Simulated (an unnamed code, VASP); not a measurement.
## One calculation of Nb3C2, two programs

```
Nb C
1.0
     4.46975    0.08134    0.08424
    -0.07940    4.43368   -0.22184
    -0.09197   -1.84892    6.71466
Nb C
6 4
Direct
  0.49997 0.86635 0.97356
  0.50000 0.19996 0.65010
  0.00002 0.37029 0.98726
  0.49998 0.53379 0.32641
  0.00000 0.69995 0.65000
  0.00009 0.02975 0.31272
  0.99999 0.86854 0.98430
  0.99999 0.19997 0.64998
  0.50000 0.69994 0.64999
  0.99996 0.53146 0.31568
```

Change from the starting cell: the structure that the rattled cell fell into.

Alike in both runs: functional PBE; k mesh 4 × 4 × 2; occupations gaussian, width 0.1 eV; no spin polarisation.

The unnamed code relaxed the structure, and its values are those at the end. VASP's run is a single point on that final structure, the one shown.

```csv
,VASP,unnamed code
version,VASP 6.6.1,unnamed code
potentials or method,"VASP PAW PBE potentials, release 64 (Nb_sv, C)","scalar-relativistic, plane waves, PAW"
plane-wave cutoff (eV),520,420
valence electrons in the cell,94,94
```

```csv
,VASP,unnamed code,unnamed code less VASP
gap on the k mesh at the Fermi level (eV),none,none,-
pressure (GPa),-0.4,0.0,+0.42
rms of the force components (eV/Å),0.003,0.002,-0.0015
```

A gap of «none» marks a metal or a gap that the smearing closes.

The k mesh is coarse, so the values compare programs but aren't converged.

Cost of the runs:

- unnamed code: 6.7 min of wall time on 1 thread of an Intel Xeon Platinum 8488C (Sapphire Rapids), started by `dft run input.yaml --threads 1 --pin off --max-ram 2560MiB --backend cpu --events-out ev --progress --plain --runs-dir out`.

Each run was timed once on a host shared with other jobs, which can slow it. The unnamed code's time covers its whole relaxation, of 32 steps. The unnamed code was a development build.
